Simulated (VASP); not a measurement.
Write the native input for VASP 6.6.1 that does the following.

```yaml
Task: single point
Functional: PBE
Potentials_or_basis: VASP PAW PBE potentials, release 64 (Ti_sv, O)
Cutoff: 600 eV
k_mesh: 3 × 3 × 5
Occupations: gaussian, width 0.01 eV
Spin: no spin polarisation
Dipole_correction: no
Further_INCAR_settings: ALGO = Normal; EDIFF = 1e-06; NBANDS = 33
```

The structure of TiO2 lies in POSCAR:

```
TiO2
1.0
    4.5922000000      0.0000000000      0.0000000000
    0.0000000000      4.5922000000      0.0000000000
    0.0000000000      0.0000000000      2.9574000000
Ti O
2 4
Direct
    0.0000000000      0.0000000000      0.0000000000
    0.5000000000      0.5000000000      0.5000000000
    0.3049600000      0.3049600000      0.0000000000
    0.1950400000      0.8049600000      0.5000000000
    0.6950400000      0.6950400000      0.0000000000
    0.8049600000      0.1950400000      0.5000000000
```

The input as run:

INCAR

```
  ALGO = Normal
  EDIFF = 1E-6
  ENCUT = 600
  GGA = PE
  GGA_COMPAT = F
  ISIF = 2
  ISMEAR = 0
  LASPH = T
  LCHARG = F
  LREAL = F
  LWAVE = F
  NBANDS = 33
  NELM = 120
  PREC = Accurate
  SIGMA = 0.01
```

KPOINTS

```
k-points
0
Gamma
  3 3 5
```

Potentials or basis: VASP PAW PBE potentials, release 64 (Ti_sv, O).

Command:

```sh
$ cat potpaw_PBE.64/Ti_sv/POTCAR potpaw_PBE.64/O/POTCAR > POTCAR
$ mpirun -np 1 vasp_std > vasp.out
```

It gave:

```json
{
  "Pressure": "5.8 GPa",
  "Largest force": "0.126 eV/Å",
  "Band gap on the k mesh": "1.87 eV"
}
```

Caveat: the k points lie up to 0.46 Å⁻¹ apart.

It took 24 s on 1 thread of Intel Xeon 8481C, on a shared host, peak memory 0.19 GiB.
